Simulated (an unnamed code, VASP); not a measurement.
Cd2Te3: VASP beside the unnamed code

```
CELL_PARAMETERS angstrom
4.26228 0.00000 0.00000
-2.13114 3.69124 0.00000
0.00000 0.00000 9.45822
ATOMIC_POSITIONS crystal
Cd 0.33333 0.66667 0.19417
Cd 0.66667 0.33333 0.80583
Te 0.00000 0.00000 0.00000
Te 0.33333 0.66667 0.63210
Te 0.66667 0.33333 0.36790
```

Alike in both runs: functional PBE; k mesh 12 × 12 × 4; occupations gaussian, width 0.1 eV; no spin polarisation.

The unnamed code relaxed the structure, and its values are those at the end. VASP's run is a single point on that final structure, the one shown.

|  | VASP | unnamed code |
| --- | --- | --- |
| version | VASP 6.6.1 | unnamed code |
| potentials or method | VASP PAW PBE potentials, release 64 (Cd, Te) | scalar-relativistic, plane waves, PAW |
| plane-wave cutoff (eV) | 520 | 420 |
| valence electrons in the cell | 42 | 88 |

The unnamed code gave:

* gap on the k mesh at the Fermi level (eV): none
* pressure (GPa): 0.0
* rms of the force components (eV/Å): 0.000

**Question.** Estimate VASP's values.

**Answer.** gap on the k mesh at the Fermi level (eV): none; pressure (GPa): 0.1; rms of the force components (eV/Å): 0.008.

A gap of «none» marks a metal or a gap that the smearing closes. The functional is the same, so the differences come from potentials, cutoffs and numerics. VASP's potentials hold 42 valence electrons a cell and the unnamed code's 88, so a difference there can come from the potentials and not from the codes.

Spin-orbit coupling is off throughout.

Run times:

- unnamed code: 152 s of wall time on 1 thread of an Intel Xeon Platinum 8375C (Ice Lake), started by `dft run input.yaml --threads 1 --pin off --max-ram 2560MiB --backend cpu --events-out ev --progress --plain --runs-dir out`.

Each time is that of a single run on a shared host, so it is rough. The unnamed code's time covers its whole relaxation, of 6 steps. The unnamed code was a development build.
